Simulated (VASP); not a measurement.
# V (Im-3m) in VASP: further runs, part 3 of 3

VASP 6.6.1. Earlier steps stand in the parts before.

## Step 4: Single point, PBEsol, collinear spin, ferromagnetic start

This run uses another cell than the first one, of 12.81 Å³/atom.

INCAR

```
ALGO = Normal
EDIFF = 1E-7
ENCUT = 520
GGA = PS
ISIF = 2
ISMEAR = -1
ISPIN = 2
LASPH = True
LCHARG = False
LMAXMIX = 4
LORBIT = 11
LREAL = False
LWAVE = False
MAGMOM = 2
NBANDS = 16
NELM = 150
PREC = Accurate
SIGMA = 0.05
```

KPOINTS

```
k-points
0
Gamma
  12 12 12
```

POSCAR

```
V
1.0
   -1.4739647342      1.4739647342      1.4739647342
    1.4739647342     -1.4739647342      1.4739647342
    1.4739647342      1.4739647342     -1.4739647342
V
1
Direct
    0.0000000000      0.0000000000      0.0000000000
```

Potentials or basis: VASP PAW PBE potentials, release 64 (V_sv).

Started as:

```console
$ cat potpaw_PBE.64/V_sv/POTCAR > POTCAR
$ mpirun -np 1 vasp_std > vasp.out
```

OUTCAR:

```text
EDIFF = 1E-7
   ENCUT = 520
   GGA = PS
   ISIF = 2
   ISMEAR = -1
   ISPIN = 2
   LASPH = True
   LORBIT = 11
   LREAL = False
   NELM = 150
   PREC = Accurate

 ion  position               nearest neighbor table
   1  0.000  0.000  0.000-

  LATTYP: Found a body centered cubic cell.
 ALAT       =     2.9479294684

  Lattice vectors:

 A1 = (  -1.4739647342,   1.4739647342,   1.4739647342)
 A2 = (   1.4739647342,  -1.4739647342,   1.4739647342)
 A3 = (   1.4739647342,   1.4739647342,  -1.4739647342)

Analysis of symmetry for initial positions (statically):
=====================================================================
 Subroutine PRICEL returns:
 Original cell was already a primitive cell.

 Routine SETGRP: Setting up the symmetry group for a
 body centered cubic supercell.

 Subroutine GETGRP returns: Found 48 space group operations
 (whereof 48 operations were pure point group operations)
 out of a pool of 48 trial point group operations.

The static configuration has the point symmetry O_h .

Analysis of symmetry for dynamics (positions and initial velocities):
=====================================================================
 Subroutine PRICEL returns:
 Original cell was already a primitive cell.

 Routine SETGRP: Setting up the symmetry group for a
 body centered cubic supercell.

 Subroutine GETGRP returns: Found 48 space group operations
 (whereof 48 operations were pure point group operations)
 out of a pool of 48 trial point group operations.

The dynamic configuration has the point symmetry O_h .

Analysis of structural, dynamic, and magnetic symmetry:
=====================================================================
 Subroutine PRICEL returns:
 Original cell was already a primitive cell.

 Routine SETGRP: Setting up the symmetry group for a
 body centered cubic supercell.

 Subroutine GETGRP returns: Found 48 space group operations
[... 132 lines left out ...]
 spin polarized calculation
  energy-cutoff  :      520.00
  volume of cell :       12.81
 maximum number of plane-waves:       370
   NGX =  9   NGY =  9   NGZ =  9

 number of electron      13.0000007 magnetization       0.0000347

 Free energy of the ion-electron system (eV)
  ---------------------------------------------------
  ext. energy  EPLUGINS =         0.00000000
  ---------------------------------------------------
  free energy    TOTEN  =        -9.63560073 eV

  energy without entropy =       -9.61809099  energy(sigma->0) =       -9.62684586

 E-fermi :  10.1970     XC(G=0): -13.3352

 val. band max:       10.1924328084   @ k =   0.3333   0.1667   0.0000
 cond. band min:      10.2192316421   @ k =  -0.3333   0.3333   0.1667
 fundamental gap:      0.0267988337
 Fermi energy:        10.1970445255

 spin component 1

 k-point     1 :       0.0000    0.0000    0.0000
  band No.  band energies     occupation
      1     -53.2063      1.00000
      2     -26.5185      1.00000
      3     -26.5185      1.00000
      4     -26.5185      1.00000
      5       3.4982      1.00000
      6      10.6299      0.00017
[... 435 lines left out ...]
      5       7.3251      1.00000
      6       8.8835      1.00000
[... 8 lines left out ...]
     15      40.5570      0.00000
     16      40.6696      0.00000

 [... further k-points ...]

 spin component 2

 k-point     1 :       0.0000    0.0000    0.0000
  band No.  band energies     occupation
      1     -53.2063      1.00000
      2     -26.5185      1.00000
      3     -26.5185      1.00000
      4     -26.5185      1.00000
      5       3.4982      1.00000
      6      10.6300      0.00017
[... 435 lines left out ...]
      5       7.3251      1.00000
      6       8.8835      1.00000
[... 8 lines left out ...]
     15      40.5571      0.00000
     16      40.6697      0.00000

 [... further k-points ...]

------------------------ aborting loop because EDIFF is reached ----------------------------------------

  FORCE on cell =-STRESS in cart. coord.  units (eV):
  Direction    XX          YY          ZZ          XY          YZ          ZX
  --------------------------------------------------------------------------------------
  -------------------------------------------------------------------------------------
  Total        0.1765463      0.1765463      0.1765463     -0.0000000     -0.0000000      0.0000000
  in kB       22.0824898     22.0824898     22.0824898     -0.0000000     -0.0000000      0.0000000
  external PRESSURE =      22.0824898 kB  Pullay stress =       0.0000000 kB

 VOLUME and BASIS-vectors are now :
 -----------------------------------------------------------------------------
  energy-cutoff  :      520.00
  volume of cell :       12.81
      direct lattice vectors                 reciprocal lattice vectors
    -1.473964734  1.473964734  1.473964734     0.000000000  0.339221142  0.339221142
     1.473964734 -1.473964734  1.473964734     0.339221142  0.000000000  0.339221142
     1.473964734  1.473964734 -1.473964734     0.339221142  0.339221142  0.000000000

 POSITION                                       TOTAL-FORCE (eV/Angst)
 -----------------------------------------------------------------------------------
      0.00000      0.00000      0.00000        -0.000000     -0.000000     -0.000000
 -----------------------------------------------------------------------------------
    total drift:                                0.000000     -0.000000      0.000000

  FREE ENERGIE OF THE ION-ELECTRON SYSTEM (eV)
  ---------------------------------------------------
  free  energy   TOTEN  =        -9.6356007305 eV

  energy  without entropy=       -9.6180909914  energy(sigma->0) =       -9.62684586

 total charge

# of ion       s       p       d       tot
------------------------------------------
    1        2.358   6.238   3.155  11.751

 magnetization (x)

# of ion       s       p       d       tot
------------------------------------------
    1        0.000   0.000   0.000   0.000
```

OSZICAR:

```text
N       E                     dE             d eps       ncg     rms          rms(c)
DAV:   1     0.889669524187E+02    0.88967E+02   -0.64267E+03  4728   0.895E+02
DAV:   2    -0.907175284136E+01   -0.98039E+02   -0.93967E+02  5136   0.270E+02
DAV:   3    -0.105283447950E+02   -0.14566E+01   -0.14545E+01  5240   0.357E+01
DAV:   4    -0.105336315535E+02   -0.52868E-02   -0.52867E-02  5456   0.224E+00
DAV:   5    -0.105336748612E+02   -0.43308E-04   -0.43307E-04  5240   0.189E-01    0.222E+01
DAV:   6    -0.962517993825E+01    0.90849E+00   -0.16626E+00  4696   0.215E+01    0.341E+00
DAV:   7    -0.963321440736E+01   -0.80345E-02   -0.10956E-01  5088   0.338E+00    0.237E+00
DAV:   8    -0.963902481593E+01   -0.58104E-02   -0.70999E-03  4920   0.982E-01    0.933E-01
DAV:   9    -0.963551409746E+01    0.35107E-02   -0.16197E-03  5232   0.473E-01    0.304E-01
DAV:  10    -0.963554368238E+01   -0.29585E-04   -0.78315E-04  5096   0.283E-01    0.574E-02
DAV:  11    -0.963557811165E+01   -0.34429E-04   -0.46581E-05  5144   0.663E-02    0.275E-02
DAV:  12    -0.963559379247E+01   -0.15681E-04   -0.35328E-06  4944   0.208E-02    0.144E-02
DAV:  13    -0.963559670596E+01   -0.29135E-05   -0.26200E-07  5032   0.412E-03    0.103E-02
DAV:  14    -0.963559917577E+01   -0.24698E-05   -0.56959E-07  5112   0.442E-03    0.637E-03
DAV:  15    -0.963560069321E+01   -0.15174E-05   -0.84853E-07  5216   0.522E-03    0.714E-04
DAV:  16    -0.963560073052E+01   -0.37308E-07   -0.17142E-08  2368   0.120E-03
   1 F= -.96356007E+01 E0= -.96268459E+01  d E =-.175097E-01  mag=    -0.0001
```

Wall time 14 s (1 thread of Intel Xeon 6975P-C (Granite Rapids), shared host); peak memory 0.14 GiB.

What came out:

* Free energy: -9.6356 eV
* Pressure: 2.2 GPa
* Net moment: 0.00 μB per cell
* Valence electrons inside the program's atomic spheres: V 11.75

Levels at points of the mesh, in eV from the Fermi level:
Spin up:
```tsv
k point	band 3	band 4	band 5	band 6	band 7	band 8	band 9	band 10
(0.00, 0.00, 0.00)	-36.72	-36.72	-6.70	0.43	0.43	0.43	2.57	2.57
(0.50, 0.00, 0.00)	-37.05	-36.73	-3.36	-1.23	1.84	2.59	2.97	4.44
(0.50, 0.50, 0.50)	-37.44	-37.44	-3.24	-3.24	4.01	4.01	4.01	10.66
```
Spin down:
```csv
k point,band 4,band 5,band 6,band 7,band 8,band 9
"(0.00, 0.00, 0.00)",-36.72,-6.70,0.43,0.43,0.43,2.57
"(0.50, 0.00, 0.00)",-36.73,-3.36,-1.23,1.84,2.59,2.97
"(0.50, 0.50, 0.50)",-37.44,-3.24,-3.24,4.01,4.01,4.01
```

Caveat: the moments typed at the start vanished in this run; the PAW data sets were made with another functional, which shifts forces and pressure a little.

## Step 5: Single point, PBEsol, collinear spin, ferromagnetic start

This run uses another cell than the first one, of 12.94 Å³/atom.

INCAR

```
SYSTEM = V
  PREC = Accurate
  ENCUT = 520
  EDIFF = 1E-6
  ISMEAR = -1
  SIGMA = 0.05
  LREAL = .FALSE.
  LASPH = .TRUE.
  NELM = 150
  ALGO = Fast
  ISIF = 2
  LWAVE = .FALSE.
  LCHARG = .TRUE.
  ISPIN = 2
  MAGMOM = 2
  LORBIT = 11
  LMAXMIX = 4
  GGA = PS
  LELF = .TRUE.
  LVHAR = .TRUE.
  NBANDS = 16
```

KPOINTS

```
Automatic mesh
0
G
  12 12 12
  0 0 0
```

POSCAR

```
V
1.0
   -1.4790133119      1.4790133119      1.4790133119
    1.4790133119     -1.4790133119      1.4790133119
    1.4790133119      1.4790133119     -1.4790133119
V
1
Direct
    0.0000000000      0.0000000000      0.0000000000
```

Started as:

```console
$ cat potpaw_PBE.64/V_sv/POTCAR > POTCAR
$ mpirun -np 1 vasp_std > vasp.out
```

It took 14 s on 1 thread of Intel Xeon 6975P-C (Granite Rapids), shared host; peak memory 0.14 GiB.

It converged, with:

| Item | Value |
| --- | --- |
| Free energy | -9.6366 eV |
| Pressure | 0.2 GPa |
| Net moment | 0.01 μB per cell |
| Valence electrons inside the program's atomic spheres | V 11.73 |

Levels at points of the mesh, in eV from the Fermi level:
Spin up:
| k point | band 2 | band 3 | band 4 | band 5 | band 6 | band 7 | band 8 | band 9 | band 10 | band 11 |
| --- | --- | --- | --- | --- | --- | --- | --- | --- | --- | --- |
| (0.00, 0.00, 0.00) | -36.75 | -36.75 | -36.75 | -6.68 | 0.43 | 0.43 | 0.43 | 2.54 | 2.54 | 20.80 |
| (0.50, 0.00, 0.00) | -37.78 | -37.07 | -36.76 | -3.32 | -1.21 | 1.80 | 2.55 | 2.93 | 4.37 | 10.69 |
| (0.50, 0.50, 0.50) | -37.45 | -37.45 | -37.45 | -3.19 | -3.19 | 3.95 | 3.95 | 3.95 | 10.56 | 10.56 |
Spin down:
```tsv
k point	band 2	band 3	band 4	band 5	band 6	band 7	band 8	band 9	band 10	band 11
(0.00, 0.00, 0.00)	-36.74	-36.74	-36.74	-6.67	0.44	0.44	0.44	2.54	2.54	20.81
(0.50, 0.00, 0.00)	-37.78	-37.06	-36.75	-3.31	-1.20	1.80	2.56	2.93	4.38	10.70
(0.50, 0.50, 0.50)	-37.44	-37.44	-37.44	-3.18	-3.18	3.96	3.96	3.96	10.57	10.57
```

Caveat: the moments typed at the start vanished in this run; the PAW data sets were made with another functional, which shifts forces and pressure a little.

## Step 6: Summary

| level | cell | k mesh | cutoff (eV) | grid for exact exchange (PRECFOCK) | share of exact exchange | screening parameter | gap on the mesh (eV) | pressure (GPa) | moment (μB) |
| --- | --- | --- | --- | --- | --- | --- | --- | --- | --- |
| PBEsol-based screened hybrid with 25 % exact exchange | a = 2.623 Å, angles 109.5°, 1 atom | 6 × 6 × 6 | 400 | Normal | 0.25 | 0.207 1/Å | none | -13.4 | 0.78 |
| B3LYP | a = 2.623 Å, angles 109.5°, 1 atom | 6 × 6 × 6 | 400 | Normal | 0.2 | - | none | -5.8 | 0.78 |
| PBEsol | a = 2.553 Å, angles 109.5°, 1 atom | 12 × 12 × 12 | 520 | - | - | - | none | 2.2 | 0.00 |
| PBEsol | a = 2.562 Å, angles 109.5°, 1 atom | 12 × 12 × 12 | 520 | - | - | - | none | 0.2 | 0.01 |

Alike in all rows: task single point; potentials or basis VASP PAW PBE potentials, release 64 (V_sv); spin collinear, ferromagnetic start; smearing fermi-dirac 0.05 eV.

Caveats: some runs use coarse meshes; the PAW data sets were made with another functional, which shifts forces and pressure a little; the moments typed at the start vanished in this run (at least some runs).

Total energies depend on the potentials used, so only differences within one code and one set of settings carry meaning.

The gap in the log of VASP goes by the Fermi energy; the results here count the filled bands.